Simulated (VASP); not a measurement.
# Pb in VASP: single point with PBE+D3(BJ)

Aim: the single point of Pb with PBE+D3(BJ).

All numbers are computed with VASP 6.6.1; they aren't measurements. Logs are shortened: lines on timing, memory, paths and dates and some standing lists are left out, and cuts for length are marked.

## (1) The cell of the first run

The cell holds a slab with vacuum, 4 atoms: a = 3.571 Å, b = 3.571 Å, c = 26.889 Å, α = 90.00°, β = 90.00°, γ = 120.00°.

## (2) Single point, PBE+D3(BJ)

File INCAR:

```
ALGO     = Normal         # electronic algorithm
DIPOL    = 0.5 0.5 0.416
EDIFF    = 1E-6           # SCF threshold, eV
ENCUT    = 400            # plane-wave cutoff, eV
GGA      = PE             # functional
GGA_COMPAT= F            
IDIPOL   = 3            
ISIF     = 2              # what is computed and relaxed
ISMEAR   = 1              # smearing method
IVDW     = 12             # dispersion correction
LASPH    = T              # aspherical terms in the spheres
LCHARG   = F              # write CHGCAR
LDIPOL   = T            
LREAL    = F              # projectors in reciprocal space
LWAVE    = F              # write WAVECAR
NBANDS   = 36             # bands
NELM     = 120            # most SCF steps
NELMDL   = -8           
PREC     = Accurate       # precision mode
SIGMA    = 0.1            # smearing width, eV
```

File KPOINTS:

```
k-points
0
Gamma
  12 12 1
```

File POSCAR:

```
Pb
1.0
    3.5708955074      0.0000000000      0.0000000000
   -1.7854477537      3.0924862237      0.0000000000
    0.0000000000      0.0000000000     26.8892380006
Pb
4
Direct
    0.0000000000      0.0000000000      0.2610010484
    0.6666666667      0.3333333333      0.3624931325
    0.3333333333      0.6666666667      0.4705067114
    0.0000000000      1.0000000000      0.5719617863
```

Potentials or basis: VASP PAW PBE potentials, release 64 (Pb_d).

Started as:

```bash
> cat potpaw_PBE.64/Pb_d/POTCAR > POTCAR
> mpirun -np 1 vasp_std > vasp.out
```

OUTCAR:

```text
EDIFF = 1E-6
   ENCUT = 400
   GGA = PE
   ISIF = 2
   ISMEAR = 1
   IVDW = 12
   LASPH = T
   LREAL = F
   NELM = 120
   NELMDL = -8
   PREC = Accurate
 IVDW          = 12

 ion  position               nearest neighbor table
   1  0.000  0.000  0.261-   2 3.42   2 3.42   2 3.42
   2  0.667  0.333  0.362-   1 3.42   1 3.42   1 3.42   3 3.56   3 3.56   3 3.56
   3  0.333  0.667  0.471-   4 3.42   4 3.42   4 3.42   2 3.56   2 3.56   2 3.56
   4  0.000  0.000  0.572-   3 3.42   3 3.42   3 3.42

  LATTYP: Found a hexagonal cell.
 ALAT       =     3.5708955074
 C/A-ratio  =     7.5301105689

  Lattice vectors:

 A1 = (   3.5708955074,   0.0000000000,   0.0000000000)
 A2 = (  -1.7854477537,   3.0924862237,   0.0000000000)
 A3 = (   0.0000000000,   0.0000000000,  26.8892380006)

Analysis of symmetry for initial positions (statically):
=====================================================================
 Subroutine PRICEL returns:
 Original cell was already a primitive cell.

 Routine SETGRP: Setting up the symmetry group for a
 hexagonal supercell.

 Subroutine GETGRP returns: Found  6 space group operations
 (whereof  6 operations were pure point group operations)
 out of a pool of 24 trial point group operations.

The static configuration has the point symmetry C_3v.

Analysis of symmetry for dynamics (positions and initial velocities):
=====================================================================
 Subroutine PRICEL returns:
 Original cell was already a primitive cell.

 Routine SETGRP: Setting up the symmetry group for a
 hexagonal supercell.

 Subroutine GETGRP returns: Found  6 space group operations
 (whereof  6 operations were pure point group operations)
 out of a pool of 24 trial point group operations.

The dynamic configuration has the point symmetry C_3v.

 Subroutine INISYM returns: Found  6 space group operations
 (whereof  6 operations are pure point group operations),
 and found     1 'primitive' translations

----------------------------------------------------------------------------------------

                                     Primitive cell

  volume of cell :     296.9364

  direct lattice vectors                    reciprocal lattice vectors
     3.570895507  0.000000000  0.000000000     0.280041798  0.161682208  0.000000000
    -1.785447754  3.092486224  0.000000000     0.000000000  0.323364415  0.000000000
     0.000000000  0.000000000 26.889238001     0.000000000  0.000000000  0.037189600

  length of vectors
     3.570895507  3.570895507 26.889238001     0.323364415  0.323364415  0.037189600

  position of ions in fractional coordinates (direct lattice)
     0.000000000  0.000000000  0.261001048
     0.666666667  0.333333333  0.362493132
     0.333333333  0.666666667  0.470506711
     0.000000000  0.000000000  0.571961786

  ion indices of the primitive-cell ions
   primitive index   ion index
                 1           1
                 2           2
                 3           3
                 4           4

----------------------------------------------------------------------------------------

 KPOINTS: k-points

Automatic generation of k-mesh.
 Grid dimensions read from file:
 generate k-points for:   12   12    1

 Generating k-lattice:

  Cartesian coordinates                     Fractional coordinates (reciprocal lattice)
     0.023336817  0.013473517  0.000000000     0.083333333  0.000000000  0.000000000
     0.000000000  0.026947035  0.000000000     0.000000000  0.083333333  0.000000000
     0.000000000  0.000000000  0.037189600     0.000000000  0.000000000  1.000000000

  Length of vectors
     0.026947035  0.026947035  0.037189600

  Shift w.r.t. Gamma in fractional coordinates (k-lattice)
     0.000000000  0.000000000  0.000000000

 Subroutine IBZKPT returns following result:
 ===========================================

 Found     19 irreducible k-points:

 Following reciprocal coordinates:
            Coordinates               Weight
  0.000000  0.000000  0.000000      1.000000
  0.083333  0.000000  0.000000      6.000000
  0.166667  0.000000  0.000000      6.000000
  0.250000  0.000000  0.000000      6.000000
  0.333333  0.000000  0.000000      6.000000
  0.416667  0.000000  0.000000      6.000000
[... 11 lines left out ...]
  0.333333  0.250000  0.000000     12.000000
  0.333333  0.333333  0.000000      2.000000
   k-points           NKPTS =     19   k-points in BZ     NKDIM =     19   number of bands    NBANDS=     36
   number of dos      NEDOS =    301   number of ions     NIONS =      4
   total plane-waves  NPLWV = 103680
   dimension x,y,z NGX =    24 NGY =   24 NGZ =  180
   dimension x,y,z NGXF=    48 NGYF=   48 NGZF=  360
   ions per type =               4
   NGX,Y,Z   is equivalent  to a cutoff of  11.17, 11.17, 11.13 a.u.
   NGXF,Y,Z  is equivalent  to a cutoff of  22.35, 22.35, 22.26 a.u.
 SYSTEM =  unknown system
   PREC   = accura    normal or accurate (medium, high low for compatibility)
   ISTART =      0    job   : 0-new  1-cont  2-samecut
   ICHARG =      2    charge: 1-file 2-atom 10-const
   ISPIN  =      1    spin polarized calculation?
   LNONCOLLINEAR =      F non collinear calculations
   LSORBIT =      F    spin-orbit coupling
   LASPH  =      T    aspherical Exc in radial PAW
   ENCUT  =  400.0 eV  29.40 Ry    5.42 a.u.   5.82  5.82 43.85*2*pi/ulx,y,z
   NELM   =    120;   NELMIN=  2; NELMDL= -8     # of ELM steps
   EDIFF  = 0.1E-05   stopping-criterion for ELM
   LREAL  =      F    real-space projection
   EDIFFG = 0.1E-04   stopping-criterion for IOM
   NSW    =      0    number of steps for IOM
   IBRION =     -1    ionic relax: 0-MD 1-quasi-New 2-CG
   NFREE  =      0    steps in history (QN), initial steepest desc. (CG)
   ISIF   =      2    stress and relaxation
   ISYM   =      2    0-nonsym 1-usesym 2-fastsym
   POTIM  = 0.5000    time-step for ionic-motion
   TEBEG  =    0.0;   TEEND  =   0.0 temperature during run
   PSTRESS=    0.0 pullay stress
   NELECT =      56.0000    total number of electrons
   NUPDOWN=      -1.0000    fix difference up-down
   EMIN   =  10.00;   EMAX   =-10.00  energy-range for DOS
   EFERMI =   0.00;   METHOD = LEGACY
   ISMEAR =     1;   SIGMA  =   0.10  broadening in eV -4-tet -1-fermi 0-gaus
   EFERMI_NEDOS =   21; number of points for ismear=-14 and -15
   IALGO  =     38    algorithm
   IMIX   =      4    mixing-type and parameters
     AMIX     =   0.40;   BMIX     =  1.00
     AMIX_MAG =   1.60;   BMIX_MAG =  1.00
  volume/ion in A,a.u.               =      74.23       500.96
  Fermi-wavevector in a.u.,A,eV,Ry     =   0.938822  1.774115 11.991982  0.881386
  Thomas-Fermi vector in A             =   2.066072
   LORBIT       =      0    0 simple, 1 ext, 2 COOP (PROOUT), +10 PAW based schemes
   GGA     = PE    functional components
   LHFCALC =     F    Hartree Fock is set to
   AEXX    =    0.0000 exact exchange contribution
   IVDW    =    12    specifies the selected vdW correction
   LEPSILON=     F    determine dielectric tensor
   LRPA    =     F    only Hartree local field effects (RPA)
 non-spin polarized calculation
 Methfessel and Paxton  Order N= 1 SIGMA  =   0.10
  energy-cutoff  :      400.00
  volume of cell :      296.94
 maximum number of plane-waves:      5420
 NGX is ok and might be reduce to    24

 dipolmoment           0.000000      0.000000     -0.000003 electrons x Angstroem

 number of electron      55.9999984 magnetization

 dipolmoment           0.000000      0.000000      0.000009 electrons x Angstroem

 Free energy of the ion-electron system (eV)
  ---------------------------------------------------
  ext. energy  EPLUGINS =         0.00000000
  ---------------------------------------------------
  free energy    TOTEN  =       -13.90710424 eV

  energy without entropy =      -13.90976993  energy(sigma->0) =      -13.90799281

 E-fermi :   0.6309     XC(G=0):  -4.7717

 val. band max:        0.5891052692   @ k =   0.3333   0.3333   0.0000
 cond. band min:       0.6803950669   @ k =   0.4167   0.1667   0.0000
 fundamental gap:      0.0912897977
 Fermi energy:         0.6308666442

 k-point     1 :       0.0000    0.0000    0.0000
  band No.  band energies     occupation
      1     -16.3558      2.00000
      2     -16.3484      2.00000
      3     -16.3388      2.00000
      4     -16.3388      2.00000
      5     -16.3249      2.00000
      6     -16.3249      2.00000
[... 28 lines left out ...]
     35       6.3864      0.00000
     36       6.8186      0.00000

 k-point     2 :       0.0833    0.0000    0.0000
  band No.  band energies     occupation
      1     -16.3571      2.00000
      2     -16.3553      2.00000
      3     -16.3378      2.00000
      4     -16.3310      2.00000
      5     -16.3242      2.00000
      6     -16.3145      2.00000
[... 28 lines left out ...]
     35       6.0246      0.00000
     36       6.1232      0.00000

 k-point     3 :       0.1667    0.0000    0.0000
  band No.  band energies     occupation
      1     -16.3812      2.00000
      2     -16.3672      2.00000
      3     -16.3399      2.00000
      4     -16.3221      2.00000
      5     -16.3155      2.00000
      6     -16.3069      2.00000
[... 28 lines left out ...]
     35       5.2846      0.00000
     36       5.7049      0.00000
[... 547 lines left out ...]
 k-point    18 :       0.3333    0.2500    0.0000
  band No.  band energies     occupation
      1     -16.3994      2.00000
      2     -16.3739      2.00000
      3     -16.3606      2.00000
      4     -16.3311      2.00000
      5     -16.3208      2.00000
      6     -16.3117      2.00000
[... 28 lines left out ...]
     35       3.7376      0.00000
     36       4.4677      0.00000

 k-point    19 :       0.3333    0.3333    0.0000
  band No.  band energies     occupation
      1     -16.3818      2.00000
      2     -16.3817      2.00000
      3     -16.3728      2.00000
      4     -16.3199      2.00000
      5     -16.3198      2.00000
      6     -16.2965      2.00000
[... 28 lines left out ...]
     35       3.5695      0.00000
     36       3.8704      0.00000

------------------------ aborting loop because EDIFF is reached ----------------------------------------

 vacuum level on the upper side and lower side of the slab       (xc-potential included)        -0.103        -0.107

 Edisp (eV)   -1.23792

 E8    (eV) :    -0.6460

  FORCE on cell =-STRESS in cart. coord.  units (eV):
  Direction    XX          YY          ZZ          XY          YZ          ZX
  --------------------------------------------------------------------------------------
  -------------------------------------------------------------------------------------
  Total      -1.64196    -1.64196    -0.06900     0.00000     0.00000     0.00000
  in kB      -8.85949    -8.85949    -0.37228     0.00000     0.00000     0.00000
  external pressure =       -6.03 kB  Pullay stress =        0.00 kB

 VOLUME and BASIS-vectors are now :
 -----------------------------------------------------------------------------
  energy-cutoff  :      400.00
  volume of cell :      296.94
      direct lattice vectors                 reciprocal lattice vectors
     3.570895507  0.000000000  0.000000000     0.280041798  0.161682208  0.000000000
    -1.785447754  3.092486224  0.000000000     0.000000000  0.323364415  0.000000000
     0.000000000  0.000000000 26.889238001     0.000000000  0.000000000  0.037189600

 POSITION                                       TOTAL-FORCE (eV/Angst)
 -----------------------------------------------------------------------------------
      0.00000      0.00000      7.01812        -0.000000     -0.000000      0.000598
      1.78545      1.03083      9.74716        -0.000000      0.000000     -0.003601
     -0.00000      2.06166     12.65157         0.000000     -0.000000      0.002336
      0.00000      0.00000     15.37962         0.000000     -0.000000      0.000667
 -----------------------------------------------------------------------------------
    total drift:                               -0.000000     -0.000000     -0.000586

  FREE ENERGIE OF THE ION-ELECTRON SYSTEM (eV)
  ---------------------------------------------------
  free  energy   TOTEN  =       -15.1450263545 eV

  energy  without entropy=      -15.1476920407  energy(sigma->0) =      -15.14591492

 vacuum level on the upper side and lower side of the slab         4.479         4.475
```

It took 3.4 min on 1 thread of Intel Xeon (Emerald Rapids), shared host; peak memory 0.35 GiB.

Results:

| Quantity | Value |
| --- | --- |
| Free energy | -15.1450 eV |
| Largest force | 0.004 eV/Å |
| Band gap on the k mesh | zero (bands 28 and 29 overlap by 4.58 eV) |
| Dispersion energy per atom | -0.309 eV |

Forces in eV/Å, atoms in the order of the input:
```
Pb   0.000  0.000  0.001
Pb   0.000  0.000 -0.004
Pb   0.000  0.000  0.002
Pb   0.000  0.000  0.001
```

Levels at points of the mesh, in eV from the Fermi level:
```
           k point  band 24  band 25  band 26  band 27  band 28  band 29  band 30  band 31  band 32  band 33
(0.00, 0.00, 0.00)    -8.26    -3.13    -1.19     1.40     3.20     3.74     4.60     4.67     5.32     5.32
(0.50, 0.00, 0.00)    -6.85    -3.65    -2.83    -2.54    -1.95     0.85     1.48     2.09     2.23     2.78
```

Caveat: spin-orbit coupling is left out, which moves the levels of the heavy elements.

The gap in the log of VASP goes by the Fermi energy; the results here count the filled bands.